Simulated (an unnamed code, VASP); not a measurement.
**ScB2Sb3 in VASP and in the unnamed code**

```
Sc B Sb
1.0
     0.00000    3.73909    0.00000
    -4.98503    0.00000   -1.02460
    -2.54642    0.00000   12.60503
Sc B Sb
2 4 6
Direct
  0.00000 0.58458 0.20586
  0.00000 0.58379 0.70545
  0.00000 0.09049 0.15706
  0.00000 0.08905 0.65692
  0.00000 0.52435 0.39954
  0.00000 0.52488 0.89920
  0.00000 0.09944 0.98108
  0.00000 0.09886 0.48095
  0.50000 0.08631 0.25346
  0.50000 0.08597 0.75316
  0.50000 0.61645 0.00345
  0.50000 0.61583 0.50387
```

Change from the starting cell: the structure that the rattled cell fell into.

Alike in both runs: task relaxation of cell and atoms; functional PBE; k mesh 6 × 4 × 2; occupations gaussian, width 0.1 eV; no spin polarisation.

|  | VASP | unnamed code |
| --- | --- | --- |
| version | VASP 6.6.1 | unnamed code |
| potentials or method | VASP PAW PBE potentials, release 64 (Sc_sv, B, Sb) | scalar-relativistic, plane waves, PAW |
| plane-wave cutoff (eV) | 600 | 420 |
| valence electrons in the cell | 64 | 124 |

|  | VASP | unnamed code | unnamed code less VASP |
| --- | --- | --- | --- |
| gap on the k mesh at the Fermi level, each at its own relaxed structure (eV) | none | none | - |
| relaxed volume (Å³/atom) | 20.46 | 20.41 | -0.047 |
| relaxed length of the cell vector where the two differ most in proportion (Å) | 3.748 | 3.739 | -0.0090 |

A gap of «none» marks a metal or a gap that the smearing closes. VASP's potentials hold 64 valence electrons a cell and the unnamed code's 124, so a difference there can come from the potentials and not from the codes.

Neither program's run includes spin-orbit coupling.

Cost of the runs:

- unnamed code: 155 s of wall time on 1 thread of an Intel Xeon at 2.7 GHz, started by `dft run input.yaml --threads 1 --pin off --max-ram 2560MiB --backend cpu --events-out ev --progress --plain --runs-dir out`.

Each run was timed once on a host shared with other jobs, which can slow it. The unnamed code's time covers its whole relaxation, of 4 steps. The unnamed code was a development build.
